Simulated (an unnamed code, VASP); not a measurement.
One calculation of Ta4W, two programs

```xyz
5
Lattice="-1.6158 1.6158 8.0788 1.6158 -1.6158 8.0788 1.6158 1.6158 -8.0788" Properties=species:S:1:pos:R:3 pbc="T T T"
Ta    0.0000    0.0000    9.6945
Ta    0.0000    0.0000    3.2315
Ta    0.0000    0.0000   12.9260
Ta    0.0000    0.0000    6.4630
W     0.0000    0.0000    0.0000
```

Alike in both runs: task relaxation of cell and atoms; functional PBE; k mesh 8 × 8 × 8; occupations gaussian, width 0.1 eV; no spin polarisation.

|  | VASP | unnamed code |
| --- | --- | --- |
| version | VASP 6.6.1 | unnamed code |
| potentials or method | VASP PAW PBE potentials, release 64 (Ta_pv, W_sv) | scalar-relativistic, plane waves, PAW |
| plane-wave cutoff (eV) | 500 | 420 |
| valence electrons in the cell | 58 | 66 |

```csv
,VASP,unnamed code,unnamed code less VASP
"gap on the k mesh at the Fermi level, each at its own relaxed structure (eV)",none,none,-
relaxed volume (Å³/atom),17.76,17.75,-0.015
relaxed length of the cell vector where the two differ most in proportion (Å),8.587,8.589,+0.0025
```

A gap of «none» marks a metal or a gap that the smearing closes. VASP's potentials hold 58 valence electrons a cell and the unnamed code's 66, so a difference there can come from the potentials and not from the codes.

Spin-orbit coupling is off throughout.

Run times:

- unnamed code: 159 s of wall time on 1 thread of an Intel Xeon at 2.5 GHz (Skylake/Cascade Lake), started by `dft run input.yaml --threads 1 --pin off --max-ram 2560MiB --backend cpu --events-out ev --progress --plain --runs-dir out`.

Each time is that of a single run on a host shared with other jobs, which can slow it. The unnamed code's time covers its whole relaxation, of 6 steps. The unnamed code was a development build.
